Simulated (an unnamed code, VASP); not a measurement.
# CsBr in VASP and in the unnamed code

The input INCAR:

```
PREC = Accurate ; ENCUT = 500
EDIFF = 1E-6 ; ISMEAR = -1
SIGMA = 0.05 ; LREAL = False
LASPH = True ; NELM = 120
ALGO = Normal ; ISIF = 2
LWAVE = False ; LCHARG = False
GGA = PE ; NBANDS = 15
GGA_COMPAT = False
```

File KPOINTS:

```
Automatic mesh
0
Gamma
  6 6 6
```

Contents of POSCAR:

```
CsBr
1.0
    4.3825448296      0.0000000000      0.0000000000
    0.0000000000      4.3825448296      0.0000000000
    0.0000000000      0.0000000000      4.3825448296
Cs Br
1 1
Direct
    0.0000000000      0.0000000000      0.0000000000
    0.5000000000      0.5000000000      0.5000000000
```

input.yaml

```yaml
crystal:
  lattice:
    - [4.3825448296, 0.0, 0.0]
    - [0.0, 4.3825448296, 0.0]
    - [0.0, 0.0, 4.3825448296]
  atoms:
    - { symbol: Cs, position: [0.0, 0.0, 0.0] }
    - { symbol: Br, position: [0.5, 0.5, 0.5] }
kpoints:
  mp_grid: { grid: [6, 6, 6] }
scf:
  occupations: { method: fermi_dirac, width: 0.05 }
hamiltonian:
  xc: pbe
  pseudopotentials: { kind: all_electron, lapw: { basis_error: 0.0005 } }
output:
  forces: true
  stress: true
  eigenvalues: true
```

Change from the starting cell: volume scaled by 1.04.

Alike in both runs: task single point; functional PBE; k mesh 6 × 6 × 6; occupations fermi-dirac, width 0.05 eV; no spin polarisation.

|  | VASP | unnamed code |
| --- | --- | --- |
| version | VASP 6.6.1 | unnamed code |
| potentials or method | VASP PAW PBE potentials, release 64 (Cs_sv, Br), cutoff 500 eV | all-electron LAPW, scalar-relativistic |

The unnamed code gave:

- gap on the k mesh at the Fermi level (eV): 4.27
- least direct gap on the mesh (eV): 4.29
- pressure (GPa): 0.1

Task: Estimate VASP's values.

Result: gap on the k mesh at the Fermi level (eV): 4.26; least direct gap on the mesh (eV): 4.28; pressure (GPa): 0.1.

The unnamed code ran all-electron here, and VASP with PAW potentials.

Neither program's run includes spin-orbit coupling.

Cost of the runs:

- unnamed code: 9.5 s of wall time on 1 thread of an AMD EPYC 7R43 (Zen 3), started by `dft run input.yaml --threads 1 --pin off --max-ram 3072MiB --backend cpu --events-out ev --progress --plain --runs-dir out`.

Each run was timed once on a shared host, so it is rough. A run may also have computed things that aren't shown. The unnamed code was a development build.
